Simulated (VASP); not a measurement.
The system is NbC (Niobocarbide).

```
Nb C
1.0
     0.00000    2.23455    2.23455
     2.23455    0.00000    2.23455
     2.23455    2.23455    0.00000
Nb C
1 1
Cartesian
  0.0000 0.0000 0.0000
  2.2346 2.2346 2.2346
```

| Item | Value |
| --- | --- |
| Program | VASP 6.6.1 |
| Task | relaxation of cell and atoms |
| Functional | PBEsol |
| Dispersion | D4 |
| Potentials or basis | VASP PAW PBE potentials, release 64 (Nb_sv, C) |
| Cutoff | 600 eV |
| k mesh | 10 × 10 × 10 |
| Occupations | fermi-dirac, width 0.05 eV |
| Spin | no spin polarisation |

At the start: pressure -7.5 GPa; volume 11.16 Å³/atom.

Question: Where does the relaxation end?

Answer: Over 3 steps the energy falls by 6.3 meV/atom and the volume is 10.90 Å³/atom (-2.3 %); space group Fm-3m (No. 225, to 0.05 Å).

The path:
```
step  energy change (eV)  largest force (eV/Å)  pressure (GPa)  volume (Å³)
   1              0.0000                0.0000           -7.49        22.32
   2              0.0508                0.0000           19.15        20.67
   3             -0.0127                0.0000           -0.14        21.79
```

Final structure:
```
CELL_PARAMETERS angstrom
0.00000 2.21700 2.21700
2.21700 0.00000 2.21700
2.21700 2.21700 0.00000
ATOMIC_POSITIONS crystal
Nb 0.00000 0.00000 0.00000
C 0.50000 0.50000 0.50000
```

Caveat: the PAW data sets were made with another functional, which shifts forces and pressure a little; pairwise dispersion overbinds metals, which lowers pressure and volume.

Run time: the PBEsol+D4 cell relaxation behind this (2 atoms in its input) took 29 s on one MPI rank of Intel Xeon 6975P-C (Granite Rapids). Command: `mpirun -np 1 vasp_std > vasp.out`. The host was shared with other jobs.
